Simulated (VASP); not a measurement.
Here is a VASP 6.6.1 calculation.

INCAR

```
  PREC = Accurate
  ENCUT = 500
  EDIFF = 1E-6
  ISMEAR = -1
  SIGMA = 0.05
  LREAL = False
  LASPH = True
  NELM = 200
  ALGO = Normal
  ISIF = 2
  LWAVE = False
  LCHARG = True
  GGA = PE
  LELF = True
  LVHAR = True
  NBANDS = 12
  GGA_COMPAT = False
  LMAXMIX = 6
```

KPOINTS

```
regular mesh
0
Gamma
  11 11 11
```

File POSCAR:

```
La
1.0
    3.3175402633      0.0000000000      0.0000000000
    0.0000000000      3.3175402633      0.0000000000
    0.0000000000      0.0000000000      3.3175402633
La
1
Direct
    0.0000000000      0.0000000000      0.0000000000
```

Potentials or basis: VASP PAW PBE potentials, release 64 (La).

The run is started by

```bash
$ cat potpaw_PBE.64/La/POTCAR > POTCAR
$ mpirun -np 1 vasp_std > vasp.out
```

(1) Predict the pressure.

(2) Estimate the band gap on the k mesh.

## Answers

(1) 0.0 GPa.

(2) zero (an odd number of electrons rules out a gap without spin polarisation).

Caveat: spin-orbit coupling is left out, which moves the levels of the heavy elements.

Time and hardware: the PBE single point behind this took 15 s (wall time) on one MPI rank of Intel Xeon 8481C. The host was shared, so the time is rough.
